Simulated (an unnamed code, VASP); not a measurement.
**Two plane-wave programs on SiSn2Ge3**

```xyz
6
Lattice="4.7300 0.0000 0.0000 -2.3650 4.0963 0.0000 0.0000 0.0000 7.5897" Properties=species:S:1:pos:R:3 pbc="T T T"
Si    0.0000    0.0000    0.0000
Sn    0.0000    2.7309    1.9411
Sn    2.3650    1.3654    5.6486
Ge    0.0000    2.7309    4.9029
Ge    2.3650    1.3654    2.6867
Ge    0.0000    0.0000    3.7948
```

Change from the starting cell: species swapped into the Li3LaBi2 type (P-3m1, No. 164).

Alike in both runs: task single point; functional PBE; k mesh 6 × 6 × 2; occupations gaussian, width 0.1 eV; no spin polarisation.

```csv
,VASP,unnamed code
version,VASP 6.6.1,unnamed code
potentials or method,"VASP PAW PBE potentials, release 64 (Si, Sn_d, Ge_d)","scalar-relativistic, plane waves, PAW"
plane-wave cutoff (eV),520,420
valence electrons in the cell,74,74
```

|  | VASP | unnamed code | unnamed code less VASP |
| --- | --- | --- | --- |
| gap on the k mesh at the Fermi level (eV) | none | none | - |
| pressure (GPa) | -0.5 | -0.5 | +0.02 |
| traceless stress, the component that is largest in VASP (GPa) | -2.81 | -2.81 | +0.003 |
| rms of the force components (eV/Å) | 0.437 | 0.435 | -0.0011 |

Atom by atom the forces differ by 0.002 eV/Å (rms over components). A gap of «none» marks a metal or a gap that the smearing closes. The functional is the same, so the differences come from potentials, cutoffs and numerics.

The k mesh is coarse, so the values compare programs but aren't converged.

Time and hardware:

- unnamed code: 16 s of wall time on 1 thread of an Intel Xeon at 2.5 GHz (Skylake/Cascade Lake), started by `dft run input.yaml --threads 1 --pin off --max-ram 2560MiB --backend cpu --events-out ev --progress --plain --runs-dir out`.

Each run was timed once on a host shared with other jobs, which can slow it. A run may also have computed things that aren't shown. The unnamed code was a development build.
